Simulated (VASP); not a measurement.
# Cs2SnI6 (Fm-3m) in VASP: single point with PBE

Aim: the single point of Cs2SnI6 with PBE.

Program: VASP 6.6.1. These are calculated values, not measurements. Logs are shortened: lines on timing, memory, paths and dates and some standing lists are left out, and cuts for length are marked.

## Step 1: The cell of the first run

The structure is cubic, space group Fm-3m (No. 225). The conventional cell has a = 11.630 Å, b = 11.630 Å, c = 11.630 Å, α = 90.00°, β = 90.00°, γ = 90.00°. Cs (site symmetry -43m) has 12 I at 4.11 Å and 4 Sn at 5.04 Å within 5.4 Å. Sn (site symmetry m-3m) has 6 I at 2.89 Å within 3.8 Å. Within 3.8 Å of I (site symmetry 4mm) lie 1 Sn at 2.89 Å.

## Step 2: Single point, PBE

The input, INCAR:

```
SYSTEM = Cs2SnI6
ALGO     = Normal         ! electronic algorithm
EDIFF    = 1E-6           ! SCF threshold, eV
ENCUT    = 500            ! plane-wave cutoff, eV
GGA      = PE             ! functional
GGA_COMPAT= .False.      
ISIF     = 2              ! what is computed and relaxed
ISMEAR   = -1             ! smearing method
LASPH    = .True.         ! aspherical terms in the spheres
LCHARG   = .False.        ! write CHGCAR
LREAL    = .False.        ! projectors in reciprocal space
LWAVE    = .False.        ! write WAVECAR
NBANDS   = 47             ! bands
NELM     = 120            ! most SCF steps
PREC     = Accurate       ! precision mode
SIGMA    = 0.02           ! smearing width, eV
```

The input, KPOINTS:

```
k-points
0
Gamma
  5 5 5
  0 0 0
```

The input, POSCAR:

```
Cs2SnI6
1.0
    0.0000000000      5.8150000000      5.8150000000
    5.8150000000      0.0000000000      5.8150000000
    5.8150000000      5.8150000000      0.0000000000
Cs Sn I
2 1 6
Direct
    0.2500000000      0.2500000000      0.2500000000
    0.7500000000      0.7500000000      0.7500000000
    0.0000000000      0.0000000000      0.0000000000
    0.7512468976      0.2487531024      0.2487531024
    0.2487531024      0.7512468976      0.2487531024
    0.2487531024      0.7512468976      0.7512468976
    0.7512468976      0.2487531024      0.7512468976
    0.2487531024      0.2487531024      0.7512468976
    0.7512468976      0.7512468976      0.2487531024
```

Potentials or basis: VASP PAW PBE potentials, release 64 (Cs_sv, Sn_d, I).

Run with:

```
> cat potpaw_PBE.64/Cs_sv/POTCAR potpaw_PBE.64/Sn_d/POTCAR potpaw_PBE.64/I/POTCAR > POTCAR
> mpirun -np 1 vasp_std > vasp.out
```

OUTCAR:

```text
SYSTEM = Cs2SnI6
   EDIFF = 1E-6
   ENCUT = 500
   GGA = PE
   ISIF = 2
   ISMEAR = -1
   LASPH = .True.
   LREAL = .False.
   NELM = 120
   PREC = Accurate

 ion  position               nearest neighbor table
   1  0.250  0.250  0.250-
   2  0.750  0.750  0.750-
   3  0.000  0.000  0.000-   4 2.89   5 2.89   6 2.89   7 2.89   8 2.89   9 2.89
   4  0.751  0.249  0.249-   3 2.89
   5  0.249  0.751  0.249-   3 2.89
   6  0.249  0.751  0.751-   3 2.89
   7  0.751  0.249  0.751-   3 2.89
   8  0.249  0.249  0.751-   3 2.89
   9  0.751  0.751  0.249-   3 2.89

  LATTYP: Found a face centered cubic cell.
 ALAT       =    11.6300000000

  Lattice vectors:

 A1 = (   0.0000000000,   5.8150000000,   5.8150000000)
 A2 = (   5.8150000000,   0.0000000000,   5.8150000000)
 A3 = (   5.8150000000,   5.8150000000,   0.0000000000)

Analysis of symmetry for initial positions (statically):
=====================================================================
 Subroutine PRICEL returns:
 Original cell was already a primitive cell.

 Routine SETGRP: Setting up the symmetry group for a
 face centered cubic supercell.

 Subroutine GETGRP returns: Found 48 space group operations
 (whereof 48 operations were pure point group operations)
 out of a pool of 48 trial point group operations.

The static configuration has the point symmetry O_h .

Analysis of symmetry for dynamics (positions and initial velocities):
=====================================================================
 Subroutine PRICEL returns:
 Original cell was already a primitive cell.

 Routine SETGRP: Setting up the symmetry group for a
 face centered cubic supercell.

 Subroutine GETGRP returns: Found 48 space group operations
 (whereof 48 operations were pure point group operations)
 out of a pool of 48 trial point group operations.

The dynamic configuration has the point symmetry O_h .

 Subroutine INISYM returns: Found 48 space group operations
 (whereof 48 operations are pure point group operations),
 and found     1 'primitive' translations

----------------------------------------------------------------------------------------

                                     Primitive cell

  volume of cell :     393.2594

  direct lattice vectors                    reciprocal lattice vectors
     0.000000000  5.815000000  5.815000000    -0.085984523  0.085984523  0.085984523
     5.815000000  0.000000000  5.815000000     0.085984523 -0.085984523  0.085984523
     5.815000000  5.815000000  0.000000000     0.085984523  0.085984523 -0.085984523

  length of vectors
     8.223651865  8.223651865  8.223651865     0.148929562  0.148929562  0.148929562

  position of ions in fractional coordinates (direct lattice)
     0.250000000  0.250000000  0.250000000
     0.750000000  0.750000000  0.750000000
     0.000000000  0.000000000  0.000000000
     0.751246898  0.248753102  0.248753102
     0.248753102  0.751246898  0.248753102
     0.248753102  0.751246898  0.751246898
     0.751246898  0.248753102  0.751246898
     0.248753102  0.248753102  0.751246898
     0.751246898  0.751246898  0.248753102

  ion indices of the primitive-cell ions
   primitive index   ion index
                 1           1
                 2           2
                 3           3
                 4           4
                 5           5
                 6           6
                 7           7
                 8           8
                 9           9

----------------------------------------------------------------------------------------

 KPOINTS: k-points

Automatic generation of k-mesh.
 Grid dimensions read from file:
 generate k-points for:    5    5    5

 Generating k-lattice:

  Cartesian coordinates                     Fractional coordinates (reciprocal lattice)
    -0.017196905  0.017196905  0.017196905     0.200000000  0.000000000  0.000000000
     0.017196905 -0.017196905  0.017196905     0.000000000  0.200000000  0.000000000
     0.017196905  0.017196905 -0.017196905     0.000000000  0.000000000  0.200000000

  Length of vectors
     0.029785912  0.029785912  0.029785912

  Shift w.r.t. Gamma in fractional coordinates (k-lattice)
     0.000000000  0.000000000  0.000000000

 Subroutine IBZKPT returns following result:
 ===========================================

 Found     10 irreducible k-points:

 Following reciprocal coordinates:
            Coordinates               Weight
  0.000000  0.000000  0.000000      1.000000
  0.200000  0.000000  0.000000      8.000000
  0.400000  0.000000  0.000000      8.000000
  0.200000  0.200000  0.000000      6.000000
  0.400000  0.200000  0.000000     24.000000
 -0.400000  0.200000  0.000000     24.000000
 -0.200000  0.200000  0.000000     12.000000
  0.400000  0.400000  0.000000      6.000000
 -0.400000  0.400000  0.000000     12.000000
 -0.400000  0.400000  0.200000     24.000000
   k-points           NKPTS =     10   k-points in BZ     NKDIM =     10   number of bands    NBANDS=     47
   number of dos      NEDOS =    301   number of ions     NIONS =      9
   total plane-waves  NPLWV = 216000
   dimension x,y,z NGX =    60 NGY =   60 NGZ =   60
   dimension x,y,z NGXF=   120 NGYF=  120 NGZF=  120
   ions per type =               2   1   6
   NGX,Y,Z   is equivalent  to a cutoff of  12.13, 12.13, 12.13 a.u.
   NGXF,Y,Z  is equivalent  to a cutoff of  24.26, 24.26, 24.26 a.u.
 SYSTEM =  Cs2SnI6
   PREC   = accura    normal or accurate (medium, high low for compatibility)
   ISTART =      0    job   : 0-new  1-cont  2-samecut
   ICHARG =      2    charge: 1-file 2-atom 10-const
   ISPIN  =      1    spin polarized calculation?
   LNONCOLLINEAR =      F non collinear calculations
   LSORBIT =      F    spin-orbit coupling
   LASPH  =      T    aspherical Exc in radial PAW
   ENCUT  =  500.0 eV  36.75 Ry    6.06 a.u.  14.99 14.99 14.99*2*pi/ulx,y,z
   NELM   =    120;   NELMIN=  2; NELMDL= -5     # of ELM steps
   EDIFF  = 0.1E-05   stopping-criterion for ELM
   LREAL  =      F    real-space projection
[... 7 lines left out ...]
   TEBEG  =    0.0;   TEEND  =   0.0 temperature during run
   PSTRESS=    0.0 pullay stress
   NELECT =      74.0000    total number of electrons
   NUPDOWN=      -1.0000    fix difference up-down
   EMIN   =  10.00;   EMAX   =-10.00  energy-range for DOS
   EFERMI =   0.00;   METHOD = LEGACY
   ISMEAR =    -1;   SIGMA  =   0.02  broadening in eV -4-tet -1-fermi 0-gaus
   EFERMI_NEDOS =   21; number of points for ismear=-14 and -15
   IALGO  =     38    algorithm
   IMIX   =      4    mixing-type and parameters
     AMIX     =   0.40;   BMIX     =  1.00
     AMIX_MAG =   1.60;   BMIX_MAG =  1.00
  volume/ion in A,a.u.               =      43.70       294.87
  Fermi-wavevector in a.u.,A,eV,Ry     =   0.938121  1.772792 11.974102  0.880072
  Thomas-Fermi vector in A             =   2.065301
   LORBIT       =      0    0 simple, 1 ext, 2 COOP (PROOUT), +10 PAW based schemes
   GGA     = PE    functional components
   LHFCALC =     F    Hartree Fock is set to
   AEXX    =    0.0000 exact exchange contribution
   IVDW    =     0    specifies the selected vdW correction
   LEPSILON=     F    determine dielectric tensor
   LRPA    =     F    only Hartree local field effects (RPA)
 non-spin polarized calculation
  energy-cutoff  :      500.00
  volume of cell :      393.26
 maximum number of plane-waves:     10010
   NGX = 29   NGY = 29   NGZ = 29

 number of electron      73.9999993 magnetization

 Free energy of the ion-electron system (eV)
  ---------------------------------------------------
  ext. energy  EPLUGINS =         0.00000000
  ---------------------------------------------------
  free energy    TOTEN  =       -22.85625245 eV

  energy without entropy =      -22.85506880  energy(sigma->0) =      -22.85566063

 E-fermi :   1.9704     XC(G=0):  -7.9628

 val. band max:        1.9297857147   @ k =   0.0000   0.0000   0.0000
 cond. band min:       2.3367068243   @ k =   0.2000   0.0000   0.0000
 fundamental gap:      0.4069211096
 Fermi energy:         1.9704015035

 k-point     1 :       0.0000    0.0000    0.0000
  band No.  band energies     occupation
      1     -19.4977      2.00000
      2     -19.4977      2.00000
      3     -19.4512      2.00000
      4     -19.4512      2.00000
      5     -19.4512      2.00000
      6     -18.4907      2.00000
[... 39 lines left out ...]
     46       7.0028      0.00000
     47       7.0028      0.00000

 k-point     2 :       0.2000    0.0000    0.0000
  band No.  band energies     occupation
      1     -19.4977      2.00000
      2     -19.4977      2.00000
      3     -19.4512      2.00000
      4     -19.4512      2.00000
      5     -19.4512      2.00000
      6     -18.4903      2.00000
[... 39 lines left out ...]
     46       7.2595      0.00000
     47       7.3259      0.00000

 k-point     3 :       0.4000    0.0000    0.0000
  band No.  band energies     occupation
      1     -19.4977      2.00000
      2     -19.4977      2.00000
      3     -19.4512      2.00000
      4     -19.4512      2.00000
      5     -19.4512      2.00000
      6     -18.4892      2.00000
[... 39 lines left out ...]
     46       7.7097      0.00000
     47       7.7097      0.00000

 k-point     4 :       0.2000    0.2000    0.0000
  band No.  band energies     occupation
      1     -19.4977      2.00000
      2     -19.4977      2.00000
      3     -19.4512      2.00000
      4     -19.4512      2.00000
      5     -19.4512      2.00000
      6     -18.4902      2.00000
[... 39 lines left out ...]
     46       7.1662      0.00000
     47       7.4736      0.00000

 k-point     5 :       0.4000    0.2000    0.0000
  band No.  band energies     occupation
      1     -19.4977      2.00000
      2     -19.4977      2.00000
      3     -19.4512      2.00000
      4     -19.4512      2.00000
      5     -19.4512      2.00000
      6     -18.4895      2.00000
[... 39 lines left out ...]
     46       7.5893      0.00000
     47       7.9349      0.00000

 k-point     6 :      -0.4000    0.2000    0.0000
  band No.  band energies     occupation
      1     -19.4977      2.00000
      2     -19.4977      2.00000
      3     -19.4512      2.00000
      4     -19.4512      2.00000
      5     -19.4512      2.00000
      6     -18.4887      2.00000
[... 39 lines left out ...]
     46       7.7176      0.00000
     47       7.8524      0.00000

 k-point     7 :      -0.2000    0.2000    0.0000
  band No.  band energies     occupation
      1     -19.4977      2.00000
      2     -19.4977      2.00000
      3     -19.4512      2.00000
      4     -19.4512      2.00000
      5     -19.4512      2.00000
      6     -18.4897      2.00000
[... 39 lines left out ...]
     46       7.5759      0.00000
     47       7.6395      0.00000

 k-point     8 :       0.4000    0.4000    0.0000
  band No.  band energies     occupation
      1     -19.4978      2.00000
      2     -19.4977      2.00000
      3     -19.4512      2.00000
      4     -19.4512      2.00000
      5     -19.4512      2.00000
      6     -18.4893      2.00000
[... 39 lines left out ...]
     46       7.8386      0.00000
     47       8.0772      0.00000

 k-point     9 :      -0.4000    0.4000    0.0000
  band No.  band energies     occupation
      1     -19.4978      2.00000
      2     -19.4977      2.00000
      3     -19.4512      2.00000
      4     -19.4512      2.00000
      5     -19.4512      2.00000
      6     -18.4889      2.00000
[... 39 lines left out ...]
     46       8.0883      0.00000
     47       8.2230      0.00000

 k-point    10 :      -0.4000    0.4000    0.2000
  band No.  band energies     occupation
      1     -19.4977      2.00000
      2     -19.4977      2.00000
      3     -19.4512      2.00000
      4     -19.4512      2.00000
      5     -19.4512      2.00000
      6     -18.4889      2.00000
[... 39 lines left out ...]
     46       7.9587      0.00000
     47       8.0404      0.00000

------------------------ aborting loop because EDIFF is reached ----------------------------------------

  FORCE on cell =-STRESS in cart. coord.  units (eV):
  Direction    XX          YY          ZZ          XY          YZ          ZX
  --------------------------------------------------------------------------------------
  -------------------------------------------------------------------------------------
  Total        2.5954525      2.5954525      2.5954525      0.0000000      0.0000000      0.0000000
  in kB       10.5741269     10.5741269     10.5741269      0.0000000      0.0000000      0.0000000
  external PRESSURE =      10.5741269 kB  Pullay stress =       0.0000000 kB

 VOLUME and BASIS-vectors are now :
 -----------------------------------------------------------------------------
  energy-cutoff  :      500.00
  volume of cell :      393.26
      direct lattice vectors                 reciprocal lattice vectors
     0.000000000  5.815000000  5.815000000    -0.085984523  0.085984523  0.085984523
     5.815000000  0.000000000  5.815000000     0.085984523 -0.085984523  0.085984523
     5.815000000  5.815000000  0.000000000     0.085984523  0.085984523 -0.085984523

 POSITION                                       TOTAL-FORCE (eV/Angst)
 -----------------------------------------------------------------------------------
      2.90750      2.90750      2.90750         0.000000     -0.000000      0.000000
      8.72250      8.72250      8.72250         0.000000      0.000000      0.000000
      0.00000      0.00000      0.00000         0.000000     -0.000000      0.000000
      2.89300      5.81500      5.81500         0.005499     -0.000000      0.000000
      5.81500      2.89300      5.81500         0.000000      0.005499      0.000000
      8.73700      5.81500      5.81500        -0.005499     -0.000000      0.000000
      5.81500      8.73700      5.81500         0.000000     -0.005499      0.000000
      5.81500      5.81500      2.89300         0.000000     -0.000000      0.005499
      5.81500      5.81500      8.73700         0.000000     -0.000000     -0.005499
 -----------------------------------------------------------------------------------
    total drift:                                0.000000      0.000000      0.000000

  FREE ENERGIE OF THE ION-ELECTRON SYSTEM (eV)
  ---------------------------------------------------
  free  energy   TOTEN  =       -22.8562524502 eV

  energy  without entropy=      -22.8550688005  energy(sigma->0) =      -22.85566063
```

Wall time 2.8 min (1 thread of Intel Xeon 6975P-C (Granite Rapids), shared host); peak memory 0.59 GiB.

Results:

```
Free energy            : -22.8563 eV
Pressure               : 1.1 GPa
Largest force          : 0.005 eV/Å
Band gap on the k mesh : zero (filled and empty bands touch)
```

Forces in eV/Å, atoms in the order of the input:
```
Cs   0.000  0.000  0.000
Cs   0.000  0.000  0.000
Sn   0.000  0.000  0.000
I    0.005  0.000  0.000
I    0.000  0.005  0.000
I   -0.005  0.000  0.000
I    0.000 -0.005  0.000
I    0.000  0.000  0.005
I    0.000  0.000 -0.005
```

Levels at points of the mesh, in eV from the Fermi level:
```
           k point  band 35  band 36  band 37  band 38  band 39  band 40
(0.00, 0.00, 0.00)    -0.09    -0.04    -0.04    -0.04     3.87     3.87
```

Caveat: semilocal functionals underestimate gaps, and a narrow one can read as zero; spin-orbit coupling is left out, which moves the levels of the heavy elements.

The gap in the log of VASP goes by the Fermi energy; the results here count the filled bands.